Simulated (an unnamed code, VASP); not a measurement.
C8N: VASP beside the unnamed code

Contents of INCAR:

```
PREC = Accurate ; ENCUT = 520
EDIFF = 1E-7 ; ISMEAR = 0
SIGMA = 0.05 ; LREAL = Auto
LASPH = True ; NELM = 80
ALGO = Normal ; ISIF = 2
LWAVE = False ; LCHARG = True
LDIPOL = True ; IDIPOL = 3
DIPOL = 0.5 0.5 0.314 ; GGA = PE
IVDW = 12 ; LELF = True
LVHAR = True ; LVACPOTAV = True
NBANDS = 52
```

Contents of KPOINTS:

```
Automatic mesh
0
Gamma
  6 6 1
```

Contents of POSCAR:

```
C8N
1.0
    4.9298867130      0.0000000000      0.0000000000
   -0.0081547558      4.4132984516      0.0000000000
    0.0000000000      0.0000000000     23.6150337471
C N
16 2
Direct
    0.3745684085      0.7405378974      0.1693836241
    0.8745684085      0.7405378974      0.1693836241
    0.1243974091      0.6365956441      0.1924179608
    0.6243974091      0.6365956441      0.1924179608
    0.1240513173      0.4291046681      0.2385492690
    0.6240513173      0.4291046681      0.2385492690
    0.3738803179      0.3251624149      0.2615836057
    0.8738803179      0.3251624149      0.2615836057
    0.3735338584      0.1126520408      0.3077166148
    0.8735338584      0.1126520408      0.3077166148
    0.1233638388      0.0072945126      0.3296949545
    0.6233638388      0.0072945126      0.3296949545
    0.1229920122      0.7810454900      0.3756054437
    0.6229920122      0.7810454900      0.3756054437
    0.3728273188      0.6826774530      0.3944535437
    0.8728273188      0.6826774530      0.3944535437
    0.6228273188      1.4326774530      0.5299604430
    0.6228273188      1.4326774530      0.5765409397
```

Input for the unnamed code:

```yaml
crystal:
  lattice:
    - [4.929886713, 0.0, 0.0]
    - [-0.0081547558, 4.4132984516, 0.0]
    - [0.0, 0.0, 23.6150337471]
  atoms:
    - { symbol: C, position: [0.3745684085, 0.7405378974, 0.1693836241] }
    - { symbol: C, position: [0.8745684085, 0.7405378974, 0.1693836241] }
    - { symbol: C, position: [0.1243974091, 0.6365956441, 0.1924179608] }
    - { symbol: C, position: [0.6243974091, 0.6365956441, 0.1924179608] }
    - { symbol: C, position: [0.1240513173, 0.4291046681, 0.238549269] }
    - { symbol: C, position: [0.6240513173, 0.4291046681, 0.238549269] }
    - { symbol: C, position: [0.3738803179, 0.3251624149, 0.2615836057] }
    - { symbol: C, position: [0.8738803179, 0.3251624149, 0.2615836057] }
    - { symbol: C, position: [0.3735338584, 0.1126520408, 0.3077166148] }
    - { symbol: C, position: [0.8735338584, 0.1126520408, 0.3077166148] }
    - { symbol: C, position: [0.1233638388, 0.0072945126, 0.3296949545] }
    - { symbol: C, position: [0.6233638388, 0.0072945126, 0.3296949545] }
    - { symbol: C, position: [0.1229920122, 0.78104549, 0.3756054437] }
    - { symbol: C, position: [0.6229920122, 0.78104549, 0.3756054437] }
    - { symbol: C, position: [0.3728273188, 0.682677453, 0.3944535437] }
    - { symbol: C, position: [0.8728273188, 0.682677453, 0.3944535437] }
    - { symbol: "N", position: [0.6228273188, 1.432677453, 0.529960443] }
    - { symbol: "N", position: [0.6228273188, 1.432677453, 0.5765409397] }
basis:
  ecutwfc: 420
kpoints:
  mp_grid: { grid: [6, 6, 1] }
hamiltonian:
  xc: pbe
  pseudopotentials: { kind: paw, paw: { folder: soft_1 } }
  dispersion: d3bj
scf:
  occupations: { method: gaussian, width: 0.05 }
output:
  forces: true
  eigenvalues: true
efield:
  axis: 3
  dipole_correction: true
  ramp_width: 0.04
```

Alike in both runs: task single point; functional PBE; dispersion D3(BJ); k mesh 6 × 6 × 1; occupations gaussian, width 0.05 eV; no spin polarisation.

```csv
,VASP,unnamed code
version,VASP 6.6.1,unnamed code
potentials or method,"VASP PAW PBE potentials, release 64 (C, N)","scalar-relativistic, plane waves, PAW"
plane-wave cutoff (eV),520,420
valence electrons in the cell,74,74
```

```csv
,VASP,unnamed code,unnamed code less VASP
gap on the k mesh at the Fermi level (eV),none,none,-
rms of the force components (eV/Å),0.836,0.736,-0.1004
"work function, face that differs most (eV)",6.34,6.34,+0.002
```

Atom by atom the forces differ by 0.346 eV/Å (rms over components). A gap of «none» marks a metal or a gap that the smearing closes.

Noted on VASP's run: the standard files for N, O and F lose accuracy on very short bonds.

How long it took:

- unnamed code: 75 s of wall time on 1 thread of an Arm Neoverse V2, started by `dft run input.yaml --threads 1 --pin off --max-ram 3072MiB --backend cpu --events-out ev --progress --plain --runs-dir out`.

Each run was timed once on a shared host, so it is rough. A time includes anything else that the run computed. The unnamed code was a development build. These times show the scale of the cost.
